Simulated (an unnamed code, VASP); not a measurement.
**Two plane-wave programs on WC**

```xyz
2
Lattice="1.6403 -2.1180 0.0000 1.6403 2.1180 0.0000 0.0000 0.0000 4.3094" Properties=species:S:1:pos:R:3 pbc="T T T"
W     1.6403    0.0000    2.1547
C     0.0000    0.0000    0.0000
```

Alike in both runs: task relaxation of cell and atoms; functional BLYP; dispersion D4; k mesh 10 × 10 × 6; occupations fermi-dirac, width 0.05 eV; no spin polarisation.

|  | VASP | unnamed code |
| --- | --- | --- |
| version | VASP 6.6.1 | unnamed code |
| potentials or method | VASP PAW PBE potentials, release 64 (W_sv, C) | unnamed-code PAW |
| plane-wave cutoff (eV) | 600 | 420 |
| valence electrons in the cell | 18 | 18 |

```tsv
	VASP	unnamed code	unnamed code less VASP
gap on the k mesh at the Fermi level, each at its own relaxed structure (eV)	none	none	-
relaxed volume (Å³/atom)	11.90	11.88	-0.020
relaxed length of the cell vector where the two differ most in proportion (Å)	3.054	3.061	+0.0066
```

VASP's potentials were made for PBE, not for BLYP. A gap of «none» marks a metal or a gap that the smearing closes.

Neither program's run includes spin-orbit coupling. Noted on VASP's run: the volume moved by over 15 %. Noted on the unnamed code's run: the volume moved by over 15 %; the plane-wave basis is chosen anew once the cell has moved, so the energies of steps on either side of that aren't comparable.

Run times:

- unnamed code: 16 s of wall time on 2 threads of an Intel Xeon 6975P-C (Granite Rapids), started by `dft run input.yaml --threads 2 --pin off --max-ram 5632MiB --backend cpu --events-out ev --progress --plain --runs-dir out`.

Each time is that of a single run on a host shared with other jobs, which can slow it. The unnamed code's time covers its whole relaxation, of 20 steps. The unnamed code was a development build.
